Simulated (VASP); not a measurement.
Here is a VASP 6.6.1 calculation.

INCAR

```
SYSTEM = Cs2BeSe2
ALGO = Normal
EDIFF = 1E-7
EDIFFG = -0.01
ENCUT = 600
GGA = PE
IBRION = 2
ISIF = 3
ISMEAR = 0
LASPH = .TRUE.
LCHARG = .FALSE.
LREAL = .FALSE.
LWAVE = .FALSE.
NELM = 100
NSW = 100
PREC = Accurate
SIGMA = 0.1
```

Contents of KPOINTS:

```
k-points
0
G
  9 9 6
  0 0 0
```

The input POSCAR:

```
Cs2BeSe2
1.0
    5.8002032490      0.0000000000      0.0000000000
   -2.9001016245      5.0231233608      0.0000000000
    0.0000000000      0.0000000000      6.6491164649
Cs Be Se
2 1 2
Direct
    0.3333333333      0.6666666667      0.0000000000
    0.6666666667      0.3333333333      0.0000000000
    0.0000000000      0.0000000000      0.5000000000
    0.3333333333      0.6666666667      0.5000000000
    0.6666666667      0.3333333333      0.5000000000
```

Potentials or basis: VASP PAW PBE potentials, release 64 (Cs_sv, Be, Se).

Launch:

```console
$ cat potpaw_PBE.64/Cs_sv/POTCAR potpaw_PBE.64/Be/POTCAR potpaw_PBE.64/Se/POTCAR > POTCAR
$ mpirun -np 1 vasp_std > vasp.out
```

Q: What does it give for the relaxed cell?

A: a = 5.733 Å, b = 5.733 Å, c = 6.717 Å, α = 90.00°, β = 90.00°, γ = 120.00°.

Q: What does it give for the band gap on the k mesh?

A: Zero (bands 16 and 17 overlap by 1.48 eV).

Q: Predict the space group after relaxing (to 0.1 Å).

A: P6/mmm (No. 191).

Final structure:
```
Cs Be Se
1.0
     5.73264    0.00000    0.00000
    -2.86632    4.96461    0.00000
     0.00000    0.00000    6.71733
Cs Be Se
2 1 2
Direct
  0.33333 0.66667 0.00000
  0.66667 0.33333 0.00000
  0.00000 0.00000 0.50000
  0.33333 0.66667 0.50000
  0.66667 0.33333 0.50000
```

Caveat: spin-orbit coupling is left out, which moves the levels of the heavy elements.

The PBE cell relaxation behind this (5 atoms in its input) took 8 min on one MPI rank of Intel Xeon 6975P-C (Granite Rapids). The host was shared with other jobs.
